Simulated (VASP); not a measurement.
Runs of VASP 6.6.1 on TeAs2. The structure is that of space group I4_1/amd (No. 141), or close to it. The cells are those of the table. 

| cell | k mesh | cutoff (eV) | gap on the mesh (eV) | pressure (GPa) | largest force (eV/Å) |
| --- | --- | --- | --- | --- | --- |
| a = 5.839, b = 5.945, c = 5.800 Å, angles 105.8, 103.7, 119.4°, 6 atoms | 4 × 4 × 4 | 520 | none | -5.2 | (a) |
| a = 5.826 Å, angles 104.8, 104.8, 119.4°, 6 atoms | 10 × 10 × 10 | 520 | none | -3.7 | - |
| a = 5.839, b = 5.945, c = 5.800 Å, angles 105.8, 103.7, 119.4°, 6 atoms | 6 × 6 × 6 | 520 | none | -4.7 | 0.34 |
| a = 5.826 Å, angles 104.8, 104.8, 119.4°, 6 atoms | 2 × 2 × 2, shifted | 500 | (b) | -3.7 | - |
| a = 5.826 Å, angles 104.8, 104.8, 119.4°, 6 atoms | 8 × 8 × 8 | 520 | none | -3.7 | - |

Alike in all rows: task single point; level PBEsol; potentials or basis VASP PAW PBE potentials, release 64 (Te, As); no spin polarisation; smearing gaussian 0.1 eV.

Fill in the values left out.

(a) 0.49; (b) 0.54.

Caveats: some runs use coarse meshes; the PAW data sets were made with another functional, which shifts forces and pressure a little; spin-orbit coupling is left out, which moves the levels of the heavy elements.

A k mesh can miss the band edges, and the runs leave out spin-orbit coupling on As, Te.

A gap of «none» marks levels without a gap at the run's occupations.

Timing: 5 timed runs behind this (PBEsol single point; inputs of 6 atoms) took 70 s to 6.2 min of wall time each (median 4.1 min), on one MPI rank of various AMD EPYC and Intel Xeon processors. Launch command: `mpirun -np 1 vasp_std > vasp.out`. The hosts were shared with other jobs.
